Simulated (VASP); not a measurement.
# SrRu3 (Fm-3m) in VASP: notebook

The runs below take SrRu3 through single point, with PBE.

Program: VASP 6.6.1. These are calculated values, not measurements. Logs are shortened: lines on timing, memory, paths and dates and some standing lists are left out, and cuts for length are marked.

### Step 1. The cell of the first run

It takes space group Fm-3m (No. 225, cubic). Conventional cell: a = 6.500 Å, b = 6.500 Å, c = 6.500 Å, α = 90.00°, β = 90.00°, γ = 90.00°. Sr (site symmetry m-3m) has 14 Ru at 2.81 to 3.25 Å within 3.7 Å. Within 3.7 Å of Ru (site symmetry -43m) lie 4 Sr at 2.81 Å and 10 Ru at 2.81 to 3.25 Å. Within 3.7 Å of Ru (site symmetry m-3m) lie 8 Ru at 2.81 Å and 6 Sr at 3.25 Å.

The cell was generated, and may not be a known phase.

### Step 2. Single point, PBE

Input file INCAR:

```
SYSTEM = SrRu3
PREC = Accurate
ENCUT = 500
EDIFF = 1E-6
ISMEAR = 0
SIGMA = 0.1
LREAL = .False.
LASPH = .True.
NELM = 120
ALGO = Normal
ISIF = 2
LWAVE = .False.
LCHARG = .False.
GGA = PE
NBANDS = 34
GGA_COMPAT = .False.
```

Input file KPOINTS:

```
regular mesh
0
Gamma
  4 4 4
  0 0 0
```

Input file POSCAR:

```
SrRu3
1.0
    0.0000000000      3.2501798601      3.2501798601
    3.2501798601      0.0000000000      3.2501798601
    3.2501798601      3.2501798601      0.0000000000
Sr Ru
1 3
Direct
    0.5000000000      0.5000000000      0.5000000000
    0.2500000000      0.2500000000      0.2500000000
    0.7500000000      0.7500000000      0.7500000000
    0.0000000000      0.0000000000      0.0000000000
```

Potentials or basis: VASP PAW PBE potentials, release 64 (Sr_sv, Ru_pv).

Command:

```bash
$ cat potpaw_PBE.64/Sr_sv/POTCAR potpaw_PBE.64/Ru_pv/POTCAR > POTCAR
$ mpirun -np 1 vasp_std > vasp.out
```

OUTCAR:

```text
SYSTEM = SrRu3
   PREC = Accurate
   ENCUT = 500
   EDIFF = 1E-6
   ISMEAR = 0
   LREAL = .False.
   LASPH = .True.
   NELM = 120
   ISIF = 2
   GGA = PE

 ion  position               nearest neighbor table
   1  0.500  0.500  0.500-   2 2.81   3 2.81   2 2.81   2 2.81   2 2.81   3 2.81   3 2.81   3 2.81
                             4 3.25   4 3.25   4 3.25   4 3.25   4 3.25   4 3.25
   2  0.250  0.250  0.250-   1 2.81   4 2.81   4 2.81   4 2.81   4 2.81   1 2.81   1 2.81   1 2.81
                             3 3.25   3 3.25   3 3.25   3 3.25   3 3.25   3 3.25
   3  0.750  0.750  0.750-   1 2.81   4 2.81   1 2.81   1 2.81   1 2.81   4 2.81   4 2.81   4 2.81
                             2 3.25   2 3.25   2 3.25   2 3.25   2 3.25   2 3.25
   4  0.000  0.000  0.000-   2 2.81   3 2.81   3 2.81   3 2.81   3 2.81   2 2.81   2 2.81   2 2.81
                             1 3.25   1 3.25   1 3.25   1 3.25   1 3.25   1 3.25

  LATTYP: Found a face centered cubic cell.
 ALAT       =     6.5003597202

  Lattice vectors:

 A1 = (   0.0000000000,   3.2501798601,   3.2501798601)
 A2 = (   3.2501798601,   0.0000000000,   3.2501798601)
 A3 = (   3.2501798601,   3.2501798601,   0.0000000000)

Analysis of symmetry for initial positions (statically):
=====================================================================
 Subroutine PRICEL returns:
 Original cell was already a primitive cell.

 Routine SETGRP: Setting up the symmetry group for a
 face centered cubic supercell.

 Subroutine GETGRP returns: Found 48 space group operations
 (whereof 48 operations were pure point group operations)
 out of a pool of 48 trial point group operations.

The static configuration has the point symmetry O_h .

Analysis of symmetry for dynamics (positions and initial velocities):
=====================================================================
 Subroutine PRICEL returns:
 Original cell was already a primitive cell.

 Routine SETGRP: Setting up the symmetry group for a
 face centered cubic supercell.

 Subroutine GETGRP returns: Found 48 space group operations
 (whereof 48 operations were pure point group operations)
 out of a pool of 48 trial point group operations.

The dynamic configuration has the point symmetry O_h .

 Subroutine INISYM returns: Found 48 space group operations
 (whereof 48 operations are pure point group operations),
 and found     1 'primitive' translations

----------------------------------------------------------------------------------------

                                     Primitive cell

  volume of cell :      68.6676

  direct lattice vectors                    reciprocal lattice vectors
     0.000000000  3.250179860  3.250179860    -0.153837640  0.153837640  0.153837640
     3.250179860  0.000000000  3.250179860     0.153837640 -0.153837640  0.153837640
     3.250179860  3.250179860  0.000000000     0.153837640  0.153837640 -0.153837640

  length of vectors
     4.596448438  4.596448438  4.596448438     0.266454609  0.266454609  0.266454609

  position of ions in fractional coordinates (direct lattice)
     0.500000000  0.500000000  0.500000000
     0.250000000  0.250000000  0.250000000
     0.750000000  0.750000000  0.750000000
     0.000000000  0.000000000  0.000000000

  ion indices of the primitive-cell ions
   primitive index   ion index
                 1           1
                 2           2
                 3           3
                 4           4

----------------------------------------------------------------------------------------

 KPOINTS: regular mesh

Automatic generation of k-mesh.
 Grid dimensions read from file:
 generate k-points for:    4    4    4

 Generating k-lattice:

  Cartesian coordinates                     Fractional coordinates (reciprocal lattice)
    -0.038459410  0.038459410  0.038459410     0.250000000  0.000000000  0.000000000
     0.038459410 -0.038459410  0.038459410     0.000000000  0.250000000  0.000000000
     0.038459410  0.038459410 -0.038459410     0.000000000  0.000000000  0.250000000

  Length of vectors
     0.066613652  0.066613652  0.066613652

  Shift w.r.t. Gamma in fractional coordinates (k-lattice)
     0.000000000  0.000000000  0.000000000

 Subroutine IBZKPT returns following result:
 ===========================================

 Found      8 irreducible k-points:

 Following reciprocal coordinates:
            Coordinates               Weight
  0.000000  0.000000  0.000000      1.000000
  0.250000  0.000000  0.000000      8.000000
  0.500000  0.000000  0.000000      4.000000
  0.250000  0.250000  0.000000      6.000000
  0.500000  0.250000  0.000000     24.000000
 -0.250000  0.250000  0.000000     12.000000
  0.500000  0.500000  0.000000      3.000000
 -0.250000  0.500000  0.250000      6.000000
   k-points           NKPTS =      8   k-points in BZ     NKDIM =      8   number of bands    NBANDS=     34
   number of dos      NEDOS =    301   number of ions     NIONS =      4
   total plane-waves  NPLWV =  46656
   dimension x,y,z NGX =    36 NGY =   36 NGZ =   36
   dimension x,y,z NGXF=    72 NGYF=   72 NGZF=   72
   ions per type =               1   3
   NGX,Y,Z   is equivalent  to a cutoff of  13.02, 13.02, 13.02 a.u.
   NGXF,Y,Z  is equivalent  to a cutoff of  26.04, 26.04, 26.04 a.u.
 SYSTEM =  SrRu3
   PREC   = accura    normal or accurate (medium, high low for compatibility)
   ISTART =      0    job   : 0-new  1-cont  2-samecut
   ICHARG =      2    charge: 1-file 2-atom 10-const
   ISPIN  =      1    spin polarized calculation?
   LNONCOLLINEAR =      F non collinear calculations
   LSORBIT =      F    spin-orbit coupling
   LASPH  =      T    aspherical Exc in radial PAW
   ENCUT  =  500.0 eV  36.75 Ry    6.06 a.u.   8.38  8.38  8.38*2*pi/ulx,y,z
   NELM   =    120;   NELMIN=  2; NELMDL= -5     # of ELM steps
   EDIFF  = 0.1E-05   stopping-criterion for ELM
   LREAL  =      F    real-space projection
   EDIFFG = 0.1E-04   stopping-criterion for IOM
   NSW    =      0    number of steps for IOM
   IBRION =     -1    ionic relax: 0-MD 1-quasi-New 2-CG
   NFREE  =      0    steps in history (QN), initial steepest desc. (CG)
   ISIF   =      2    stress and relaxation
   ISYM   =      2    0-nonsym 1-usesym 2-fastsym
   POTIM  = 0.5000    time-step for ionic-motion
   TEBEG  =    0.0;   TEEND  =   0.0 temperature during run
   PSTRESS=    0.0 pullay stress
   NELECT =      52.0000    total number of electrons
   NUPDOWN=      -1.0000    fix difference up-down
   EMIN   =  10.00;   EMAX   =-10.00  energy-range for DOS
   EFERMI =   0.00;   METHOD = LEGACY
   ISMEAR =     0;   SIGMA  =   0.10  broadening in eV -4-tet -1-fermi 0-gaus
   EFERMI_NEDOS =   21; number of points for ismear=-14 and -15
   IALGO  =     38    algorithm
   IMIX   =      4    mixing-type and parameters
     AMIX     =   0.40;   BMIX     =  1.00
     AMIX_MAG =   1.60;   BMIX_MAG =  1.00
  volume/ion in A,a.u.               =      17.17       115.85
  Fermi-wavevector in a.u.,A,eV,Ry     =   1.492194  2.819837 30.295306  2.226642
  Thomas-Fermi vector in A             =   2.604753
   LORBIT       =      0    0 simple, 1 ext, 2 COOP (PROOUT), +10 PAW based schemes
   GGA     = PE    functional components
   LHFCALC =     F    Hartree Fock is set to
   AEXX    =    0.0000 exact exchange contribution
   IVDW    =     0    specifies the selected vdW correction
   LEPSILON=     F    determine dielectric tensor
   LRPA    =     F    only Hartree local field effects (RPA)
 non-spin polarized calculation
 Gauss-broadening in eV      SIGMA  =   0.10
  energy-cutoff  :      500.00
  volume of cell :       68.67
 maximum number of plane-waves:      1807
 NGX is ok and might be reduce to    36

 number of electron      52.0000013 magnetization

 Free energy of the ion-electron system (eV)
  ---------------------------------------------------
  ext. energy  EPLUGINS =         0.00000000
  ---------------------------------------------------
  free energy    TOTEN  =       -25.52839266 eV

  energy without entropy =      -25.48661125  energy(sigma->0) =      -25.50750195

 E-fermi :   8.5958     XC(G=0): -12.4681

 val. band max:        8.5524209991   @ k =   0.2500   0.0000   0.0000
 cond. band min:       8.6115257456   @ k =   0.0000   0.0000   0.0000
 fundamental gap:      0.0591047466
 Fermi energy:         8.5957754719

 k-point     1 :       0.0000    0.0000    0.0000
  band No.  band energies     occupation
      1     -34.1011      2.00000
      2     -34.1011      2.00000
      3     -34.1011      2.00000
      4     -33.7506      2.00000
      5     -33.7506      2.00000
      6     -33.7506      2.00000
[... 26 lines left out ...]
     33      16.1178      0.00000
     34      16.1802      0.00000

 k-point     2 :       0.2500    0.0000    0.0000
  band No.  band energies     occupation
      1     -34.1107      2.00000
      2     -34.1107      2.00000
      3     -34.1023      2.00000
      4     -33.7358      2.00000
      5     -33.7358      2.00000
      6     -33.7189      2.00000
[... 26 lines left out ...]
     33      15.0233      0.00000
     34      15.0233      0.00000

 k-point     3 :       0.5000    0.0000    0.0000
  band No.  band energies     occupation
      1     -34.1197      2.00000
      2     -34.1197      2.00000
      3     -34.0991      2.00000
      4     -33.7198      2.00000
      5     -33.7198      2.00000
      6     -33.7196      2.00000
[... 26 lines left out ...]
     33      14.8476      0.00000
     34      14.9872      0.00000

 k-point     4 :       0.2500    0.2500    0.0000
  band No.  band energies     occupation
      1     -34.1230      2.00000
      2     -34.1230      2.00000
      3     -34.0852      2.00000
      4     -33.7254      2.00000
      5     -33.7254      2.00000
      6     -33.7114      2.00000
[... 26 lines left out ...]
     33      13.0813      0.00000
     34      15.5479      0.00000

 k-point     5 :       0.5000    0.2500    0.0000
  band No.  band energies     occupation
      1     -34.1321      2.00000
      2     -34.1268      2.00000
      3     -34.0886      2.00000
      4     -33.7473      2.00000
      5     -33.7040      2.00000
      6     -33.7010      2.00000
[... 26 lines left out ...]
     33      13.6688      0.00000
     34      15.1244      0.00000

 k-point     6 :      -0.2500    0.2500    0.0000
  band No.  band energies     occupation
      1     -34.1203      2.00000
      2     -34.1116      2.00000
      3     -34.1103      2.00000
      4     -33.7280      2.00000
      5     -33.7150      2.00000
      6     -33.7113      2.00000
[... 26 lines left out ...]
     33      14.6562      0.00000
     34      14.9853      0.00000

 k-point     7 :       0.5000    0.5000    0.0000
  band No.  band energies     occupation
      1     -34.1438      2.00000
      2     -34.1438      2.00000
      3     -34.0635      2.00000
      4     -33.7739      2.00000
      5     -33.6792      2.00000
      6     -33.6792      2.00000
[... 26 lines left out ...]
     33      12.2495      0.00000
     34      15.0333      0.00000

 k-point     8 :      -0.2500    0.5000    0.2500
  band No.  band energies     occupation
      1     -34.1461      2.00000
      2     -34.1039      2.00000
      3     -34.1039      2.00000
      4     -33.7633      2.00000
      5     -33.6840      2.00000
      6     -33.6773      2.00000
[... 26 lines left out ...]
     33      14.4195      0.00000
     34      14.4195      0.00000

------------------------ aborting loop because EDIFF is reached ----------------------------------------

  FORCE on cell =-STRESS in cart. coord.  units (eV):
  Direction    XX          YY          ZZ          XY          YZ          ZX
  --------------------------------------------------------------------------------------
  -------------------------------------------------------------------------------------
  Total        0.2735621      0.2735621      0.2735621      0.0000000      0.0000000     -0.0000000
  in kB        6.3828451      6.3828451      6.3828451      0.0000000      0.0000000     -0.0000000
  external PRESSURE =       6.3828451 kB  Pullay stress =       0.0000000 kB

 VOLUME and BASIS-vectors are now :
 -----------------------------------------------------------------------------
  energy-cutoff  :      500.00
  volume of cell :       68.67
      direct lattice vectors                 reciprocal lattice vectors
     0.000000000  3.250179860  3.250179860    -0.153837640  0.153837640  0.153837640
     3.250179860  0.000000000  3.250179860     0.153837640 -0.153837640  0.153837640
     3.250179860  3.250179860  0.000000000     0.153837640  0.153837640 -0.153837640

 POSITION                                       TOTAL-FORCE (eV/Angst)
 -----------------------------------------------------------------------------------
      3.25018      3.25018      3.25018        -0.000000     -0.000000      0.000000
      1.62509      1.62509      1.62509        -0.000000      0.000000     -0.000000
      4.87527      4.87527      4.87527         0.000000     -0.000000      0.000000
      0.00000      0.00000      0.00000        -0.000000     -0.000000      0.000000
 -----------------------------------------------------------------------------------
    total drift:                                0.000000      0.000000      0.000000

  FREE ENERGIE OF THE ION-ELECTRON SYSTEM (eV)
  ---------------------------------------------------
  free  energy   TOTEN  =       -25.5283926617 eV

  energy  without entropy=      -25.4866112481  energy(sigma->0) =      -25.50750195
```

Run time: 25 s. Hardware: 1 thread of Intel Xeon 8481C, shared host; peak memory 0.2 GiB.

Results:

```yaml
Free_energy: -25.5284 eV
Pressure: 0.6 GPa
Band_gap_on_the_k_mesh: zero (bands 26 and 27 overlap by 0.20 eV)
```

Caveat: the k points lie up to 0.42 Å⁻¹ apart.

### Step 3. Single point, PBE, collinear spin, ferromagnetic start

Input file INCAR:

```
PREC = Accurate ; ENCUT = 500
EDIFF = 1E-6 ; ISMEAR = 0
SIGMA = 0.1 ; LREAL = F
LASPH = T ; NELM = 200
ALGO = Normal ; ISIF = 2
LWAVE = F ; LCHARG = F
ISPIN = 2 ; MAGMOM = 0 1 1 1
LORBIT = 11 ; LMAXMIX = 4
GGA = PE ; NBANDS = 38
GGA_COMPAT = F
```

Input file KPOINTS:

```
Automatic mesh
0
Gamma
  4 4 4
```

POSCAR is that of step 2.

Potentials or basis: VASP PAW PBE potentials, release 64 (Sr_sv, Ru_pv).

Command:

```bash
$ cat potpaw_PBE.64/Sr_sv/POTCAR potpaw_PBE.64/Ru_pv/POTCAR > POTCAR
$ mpirun -np 1 vasp_std > vasp.out
```

It took 2 min on 1 thread of Intel Xeon 8481C, shared host; peak memory 0.25 GiB.

The run converged. Its results:

| Quantity | Value |
| --- | --- |
| Free energy | -25.5284 eV |
| Pressure | 0.6 GPa |
| Band gap on the k mesh | zero (filled and empty bands overlap) |
| Net moment | 0.00 μB per cell |
| Valence electrons inside the program's atomic spheres | Sr 8.38; Ru 12.55, 12.41 (each value once) |

Levels at points of the mesh, in eV from the Fermi level:
Spin up:
| k point | band 21 | band 22 | band 23 | band 24 | band 25 | band 26 | band 27 | band 28 | band 29 | band 30 |
| --- | --- | --- | --- | --- | --- | --- | --- | --- | --- | --- |
| (0.00, 0.00, 0.00) | -2.06 | -2.06 | -0.69 | -0.69 | -0.69 | 0.02 | 0.02 | 0.40 | 0.40 | 4.45 |
| (0.50, 0.00, 0.00) | -2.40 | -2.40 | -1.90 | -1.90 | -1.75 | -0.08 | -0.08 | 0.61 | 0.61 | 1.61 |
| (0.50, 0.50, 0.00) | -1.88 | -1.34 | -1.34 | -0.51 | -0.22 | 0.07 | 0.07 | 0.34 | 1.03 | 1.76 |
Spin down:
```tsv
k point	band 23	band 24	band 25	band 26	band 27	band 28
(0.00, 0.00, 0.00)	-0.69	-0.69	-0.69	0.02	0.02	0.40
(0.50, 0.00, 0.00)	-1.90	-1.90	-1.75	-0.08	-0.08	0.61
(0.50, 0.50, 0.00)	-1.34	-0.51	-0.22	0.07	0.07	0.34
```

Caveat: the k points lie up to 0.42 Å⁻¹ apart.

The gap in the log of VASP goes by the Fermi energy; the results here count the filled bands.